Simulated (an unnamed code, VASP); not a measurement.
Be6Tl in VASP and in the unnamed code

```
CELL_PARAMETERS angstrom
4.14737 0.00000 0.00000
0.00000 4.14737 0.00000
0.00000 0.00000 4.14737
ATOMIC_POSITIONS crystal
Be 0.20700 0.50000 0.50000
Be 0.50000 0.20700 0.50000
Be 0.79300 0.50000 0.50000
Be 0.50000 0.79300 0.50000
Be 0.50000 0.50000 0.20700
Be 0.50000 0.50000 0.79300
Tl 0.00000 0.00000 0.00000
```

Change from the starting cell: species swapped into the GdB6 type (Pm-3m, No. 221).

Alike in both runs: task single point; functional PBE; k mesh 4 × 4 × 4; occupations gaussian, width 0.1 eV; no spin polarisation.

|  | VASP | unnamed code |
| --- | --- | --- |
| version | VASP 6.6.1 | unnamed code |
| potentials or method | VASP PAW PBE potentials, release 64 (Be, Tl_d) | scalar-relativistic, plane waves, PAW |
| plane-wave cutoff (eV) | 520 | 420 |
| valence electrons in the cell | 25 | 25 |

The unnamed code gave:

* gap on the k mesh at the Fermi level (eV): none
* rms of the force components (eV/Å): 2.313

Which values does VASP return?

gap on the k mesh at the Fermi level (eV): none; rms of the force components (eV/Å): 2.363.

Atom by atom the forces differ by 0.050 eV/Å (rms over components). A gap of «none» marks a metal or a gap that the smearing closes. The functional is the same, so the differences come from potentials, cutoffs and numerics.

The k mesh is coarse, so the values compare programs but aren't converged. Spin-orbit coupling is off throughout.

How long it took:

|  | VASP | unnamed code |
| --- | --- | --- |
| wall time | not given | 0.4 s |
| run on | 1 core | 1 thread |
| processor | Intel Xeon Platinum 8559C (Emerald Rapids) | AMD EPYC 9R45 (Zen 5) |
| launch command | `mpirun -np 1 vasp_std > vasp.out` | `dft run input.yaml --threads 1 --pin off --max-ram 2560MiB --backend cpu --events-out ev --progress --plain --runs-dir out` |

Each run was timed once on a shared host, so it is rough. A run may also have computed things that aren't shown. The unnamed code was a development build.
